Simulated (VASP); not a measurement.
A run of VASP 6.6.1:

Contents of INCAR:

```
ALGO = Normal ; EDIFF = 1E-6
ENCUT = 500 ; GGA = PE
GGA_COMPAT = F ; ISIF = 2
ISMEAR = 0 ; LASPH = T
LCHARG = T ; LELF = T
LREAL = F ; LVHAR = T
LWAVE = F ; NBANDS = 30
NELM = 120 ; PREC = Accurate
SIGMA = 0.2
```

KPOINTS

```
k-points
0
Gamma
  3 3 3
```

Contents of POSCAR:

```
ZrNbTe3
1.0
    5.3708112440      0.0000000000      0.0000000000
    0.0000000000      5.3708112440      0.0000000000
    0.0000000000      0.0000000000      5.3708112440
Zr Nb Te
1 1 3
Direct
    0.5000000000      0.5000000000      0.5000000000
    0.0000000000      0.0000000000      0.0000000000
    0.5000000000      0.0000000000      0.0000000000
    0.0000000000      0.5000000000      0.0000000000
    0.0000000000      0.0000000000      0.5000000000
```

Potentials or basis: VASP PAW PBE potentials, release 64 (Zr_sv, Nb_sv, Te).

Run with:

```sh
$ cat potpaw_PBE.64/Zr_sv/POTCAR potpaw_PBE.64/Nb_sv/POTCAR potpaw_PBE.64/Te/POTCAR > POTCAR
$ mpirun -np 1 vasp_std > vasp.out
```

Hardware: 1 thread of Intel Xeon 8481C, on a shared host.

Problem. Estimate the wall time of this run.

Solution. Run time: 20 s on 1 thread of Intel Xeon 8481C (shared host), peak memory 0.24 GiB. Counts: scf iterations 17, k points 4.
